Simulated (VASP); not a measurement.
A run of VASP 6.6.1 is set up as follows.

File INCAR:

```
SYSTEM = Hf
PREC = Accurate
ENCUT = 500
EDIFF = 1E-6
ISMEAR = 1
SIGMA = 0.15
LREAL = .False.
LASPH = .True.
NELM = 120
ALGO = Normal
ISIF = 2
LWAVE = .False.
LCHARG = .False.
GGA = CA
NBANDS = 22
GGA_COMPAT = .False.
```

Contents of KPOINTS:

```
Automatic mesh
0
Gamma
  5 5 5
  0 0 0
```

POSCAR

```
Hf
1.0
    4.4068820000      0.0000000000      0.0000000000
    0.0000000000      4.4068820000      0.0000000000
    0.0000000000      0.0000000000      4.4068820000
Hf
3
Direct
    0.0000000000      0.5000000000      0.5000000000
    0.5000000000      0.0000000000      0.5000000000
    0.5000000000      0.5000000000      0.0000000000
```

Potentials or basis: VASP PAW LDA potentials, release 64 (Hf_pv).

Run with:

```sh
$ cat potpaw_LDA.64/Hf_pv/POTCAR > POTCAR
$ mpirun -np 1 vasp_std > vasp.out
```

What does it give for the pressure?

-11.5 GPa.

What does it give for the band gap on the k mesh?

Zero (bands 15 and 16 overlap by 2.01 eV).

Caveat: the cell stands under tension; spin-orbit coupling is left out, which moves the levels of the heavy elements.

Cost: the LDA single point behind this (3 atoms in its input) took 8.4 s of wall time on one MPI rank of AMD EPYC 7R13 (Zen 3). The host was shared, so the time is rough.
